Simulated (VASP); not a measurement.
Input of a VASP 6.6.1 run:

Contents of INCAR:

```
SYSTEM = InAu3
PREC = Accurate
ENCUT = 500
EDIFF = 1E-7
ISMEAR = 1
SIGMA = 0.1
LREAL = .False.
LASPH = .True.
NELM = 120
ALGO = Normal
ISIF = 8
LWAVE = .False.
LCHARG = .False.
GGA = CA
IBRION = 2
NSW = 50
EDIFFG = -0.03
GGA_COMPAT = .False.
NELMIN = 4
```

Contents of KPOINTS:

```
Automatic mesh
0
Gamma
  8 8 3
  0 0 0
```

File POSCAR:

```
InAu3
1.0
    3.1605900000      0.0000000000      0.0000000000
   -1.5802950000      2.7371512309      0.0000000000
    0.0000000000      0.0000000000      9.0575750000
In Au
1 3
Direct
    0.6666666667      0.3333333333      0.0000000000
    0.6666666667      0.3333333333      0.5000000000
    0.3333333333      0.6666666667      0.2483950000
    0.3333333333      0.6666666667      0.7516050000
```

Potentials or basis: VASP PAW LDA potentials, release 64 (In_d, Au).

The run is started by

```bash
$ cat potpaw_LDA.64/In_d/POTCAR potpaw_LDA.64/Au/POTCAR > POTCAR
$ mpirun -np 1 vasp_std > vasp.out
```

**Question.** What does it give for the relaxed cell?

**Answer.** a = 3.066 Å, b = 3.066 Å, c = 8.787 Å, α = 90.00°, β = 90.00°, γ = 120.00°.

**Question.** Estimate the band gap on the k mesh.

**Answer.** Zero (bands 23 and 24 overlap by 3.46 eV).

**Question.** Estimate the relaxed volume.

**Answer.** 17.88 Å³/atom.

**Question.** Estimate the space group after relaxing (to 0.1 Å).

**Answer.** P-6m2 (No. 187).

Stress tensor (GPa, compression positive):
```
-0.36  0.00  0.00
 0.00 -0.36  0.00
 0.00  0.00  0.23
```

Caveat: spin-orbit coupling is left out, which moves the levels of the heavy elements.

The LDA cell relaxation behind this (4 atoms in its input) needed 3.3 min of wall time on one MPI rank of Intel Xeon 8481C. The host was shared with other jobs, which can slow a run.
